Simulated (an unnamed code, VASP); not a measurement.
**One calculation of C, two programs**

The input POSCAR:

```
C
1.0
    2.4651656475      0.0000000000      0.0000000000
   -1.2325828237      2.1348960752      0.0000000000
    0.0000000000      0.0000000000     39.4810792268
C
6
Direct
    0.0000000000      0.0000000000      0.4141009930
    0.6666666667      0.3333333333      0.4140901831
    0.0000000000      0.0000000000      0.5000000000
    0.3333333333      0.6666666667      0.5000000000
    0.0000000000      0.0000000000      0.5858990070
    0.6666666667      0.3333333333      0.5859098169
```

INCAR.step1

```
PREC = Accurate
ENCUT = 520
EDIFF = 1E-5
ISMEAR = 0
SIGMA = 0.1
LREAL = False
LASPH = True
NELM = 120
ALGO = Normal
ISIF = 2
LWAVE = True
LCHARG = False
LDIPOL = True
IDIPOL = 3
DIPOL = 0.5 0.5 0.500
NBANDS = 21
GGA = PE
GGA_COMPAT = False
NELMDL = -8
KPAR = 4
```

INCAR.step2

```
PREC = Accurate
ENCUT = 520
EDIFF = 1E-6
ISMEAR = 0
SIGMA = 0.1
LREAL = False
LASPH = True
NELM = 120
ALGO = Normal
ISIF = 2
LWAVE = False
LCHARG = False
LDIPOL = True
IDIPOL = 3
DIPOL = 0.5 0.5 0.500
GGA = PE
LHFCALC = True
HFSCREEN = 0.2079
PRECFOCK = Normal
NBANDS = 21
ISTART = 1
GGA_COMPAT = False
KPAR = 4
```

File KPOINTS:

```
Automatic mesh
0
Gamma
  9 9 1
```

Input for the unnamed code:

```yaml
crystal:
  lattice:
    - [2.4651656475, 0.0, 0.0]
    - [-1.2325828237, 2.1348960752, 0.0]
    - [0.0, 0.0, 39.4810792268]
  atoms:
    - { symbol: C, position: [0.0, 0.0, 0.414100993] }
    - { symbol: C, position: [0.6666666667, 0.3333333333, 0.4140901831] }
    - { symbol: C, position: [0.0, 0.0, 0.5] }
    - { symbol: C, position: [0.3333333333, 0.6666666667, 0.5] }
    - { symbol: C, position: [0.0, 0.0, 0.585899007] }
    - { symbol: C, position: [0.6666666667, 0.3333333333, 0.5859098169] }
  periodic: [true, true, false]
basis:
  ecutwfc: 420
kpoints:
  mp_grid: { grid: [9, 9, 1] }
  band_path:
    path: [[0.0, 0.0, 0.0], [0.5, 0.0, 0.0], [0.3333333333, 0.3333333333, 0.0]]
    npoints: 1
hamiltonian:
  xc: hse06
scf:
  occupations: { method: gaussian, width: 0.1 }
  n_extra_bands: 6
output:
  eigenvalues: true
  write_density: true
  write_potential: true
  elf: true
  volumetric_format: npy
```

Alike in both runs: task single point; functional HSE06; k mesh 9 × 9 × 1; occupations gaussian, width 0.1 eV; no spin polarisation.

|  | VASP | unnamed code |
| --- | --- | --- |
| version | VASP 6.6.1 | unnamed code |
| potentials or method | VASP PAW PBE potentials, release 64 (C) | scalar-relativistic, plane waves, PAW |
| plane-wave cutoff (eV) | 520 | 420 |
| valence electrons in the cell | 24 | 24 |

```csv
,VASP,unnamed code,unnamed code less VASP
gap on the k mesh at the Fermi level (eV),0.01,0.01,+0.001
least direct gap on the mesh (eV),0.01,0.01,+0.001
```

The unnamed code's warnings: xc potential rough in thin density.

Run times:

|  | unnamed code | VASP |
| --- | --- | --- |
| wall time | 81 s | not given |
| run on | 2 threads | 4 cores (one MPI rank each) |
| processor | Intel Xeon Platinum 8559C (Emerald Rapids) | Intel Xeon Platinum 8259CL (Skylake/Cascade Lake) |
| launch command | `dft run input.yaml --threads 2 --pin off --max-ram 5120MiB --backend cpu --events-out ev --progress --plain --runs-dir out` | `mpirun -np 4 vasp_std > vasp.out` |

Each time is that of a single run on a host shared with other jobs, which can slow it. A time includes anything else that the run computed. The unnamed code was a development build.
